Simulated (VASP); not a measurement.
# Rh: single point with PBE

The system is Rh.

```
Rh
1.0
     0.00000    1.94909    1.90155
     1.94909    0.00000    1.90155
     1.94909    1.94909    0.00000
Rh
1
Direct
  0.00000 0.00000 0.00000
```

This cell differs from its parent crystal: strain +0.025 along x and y, +0.000 along z.

```json
{
  "Program": "VASP 6.6.1",
  "Task": "single point",
  "Functional": "PBE",
  "Potentials or basis": "VASP PAW PBE potentials, release 64 (Rh_pv)",
  "Cutoff": "520 eV",
  "k mesh": "22 × 22 × 22",
  "Occupations": "gaussian, width 0.15 eV",
  "Spin": "no spin polarisation",
  "Dipole correction": "no",
  "Further INCAR settings": "ALGO = Fast; EDIFF = 1e-06; NBANDS = 14"
}
```

* Pressure: -6.6 GPa
* Band gap on the k mesh: zero (an odd number of electrons rules out a gap without spin polarisation)

Stress tensor (GPa, compression positive):
```
-8.31  0.00  0.00
 0.00 -8.31  0.00
 0.00  0.00 -3.20
```

Levels at points of the mesh, in eV from the Fermi level:
```csv
k point,band 3,band 4,band 5,band 6,band 7,band 8,band 9,band 10,band 11,band 12
"(0.00, 0.00, 0.00)",-46.28,-7.59,-2.92,-2.92,-2.68,-1.06,-0.77,16.04,20.69,20.97
"(0.50, 0.00, 0.00)",-46.36,-5.71,-3.04,-2.78,0.46,0.59,0.80,8.16,15.50,20.63
"(0.50, 0.50, 0.00)",-46.54,-5.85,-5.52,0.49,0.92,0.92,3.56,12.12,12.74,12.74
"(0.50, 0.00, 0.50)",-46.49,-5.85,-5.49,0.50,0.80,1.00,3.05,11.44,13.08,13.31
```

Wall time 56 s on 1 thread of Intel(R) Xeon(R) 6975P-C (Granite Rapids), with other jobs on the host, peak memory 0.25 GiB.

Caveat: the cell differs from its parent crystal (strain +0.025 along x and y, +0.000 along z); the stress differs along the axes, from -8 to -3 GPa.
